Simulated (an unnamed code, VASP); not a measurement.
## One calculation of Cs, two programs

Contents of INCAR:

```
ALGO = Normal
EDIFF = 1E-6
ENCUT = 500
GGA = PS
GGA_COMPAT = F
ISIF = 2
ISMEAR = 0
LASPH = T
LCHARG = F
LREAL = F
LWAVE = F
NBANDS = 10
NELM = 120
PREC = Accurate
SIGMA = 0.05
```

File KPOINTS:

```
k-points
0
Gamma
  10 10 10
```

The input POSCAR:

```
Cs
1.0
    0.0000000000      3.9430642574      3.9430642574
    3.9430642574      0.0000000000      3.9430642574
    3.9430642574      3.9430642574      0.0000000000
Cs
1
Direct
    0.0000000000      0.0000000000      0.0000000000
```

Input for the unnamed code:

```yaml
crystal:
  lattice:
    - [0.0, 3.9430642574, 3.9430642574]
    - [3.9430642574, 0.0, 3.9430642574]
    - [3.9430642574, 3.9430642574, 0.0]
  atoms:
    - { symbol: Cs, position: [0.0, 0.0, 0.0] }
basis:
  ecutwfc: 420
  ecutrho_ratio: 4
kpoints:
  mp_grid: { grid: [10, 10, 10] }
hamiltonian:
  xc: pbesol
scf:
  occupations: { method: gaussian, width: 0.05 }
output:
  forces: true
  stress: true
  eigenvalues: true
```

Alike in both runs: task single point; functional PBEsol; k mesh 10 × 10 × 10; occupations gaussian, width 0.05 eV; no spin polarisation.

```csv
,VASP,unnamed code
version,VASP 6.6.1,unnamed code
potentials or method,"VASP PAW PBE potentials, release 64 (Cs_sv)","scalar-relativistic, plane waves, PAW"
plane-wave cutoff (eV),500,420
valence electrons in the cell,9,9
```

|  | VASP | unnamed code | unnamed code less VASP |
| --- | --- | --- | --- |
| gap on the k mesh at the Fermi level (eV) | none | none | - |
| pressure (GPa) | -0.2 | -0.2 | +0.01 |

VASP's potentials were made for PBE, not for PBEsol. A gap of «none» marks a metal or a gap that the smearing closes.

Spin-orbit coupling is off throughout.

Time and hardware:

|  | unnamed code | VASP |
| --- | --- | --- |
| wall time | 5.5 s | not given |
| run on | 1 thread | 1 core |
| processor | Arm Neoverse N1 | AMD EPYC 7R13 |
| launch command | `dft run input.yaml --threads 1 --pin off --max-ram 2560MiB --backend cpu --events-out ev --progress --plain --runs-dir out` | `mpirun -np 1 vasp_std > vasp.out` |

Each time is that of a single run on a host shared with other jobs, which can slow it. A time includes anything else that the run computed. The unnamed code was a development build. These times show the scale of the cost.
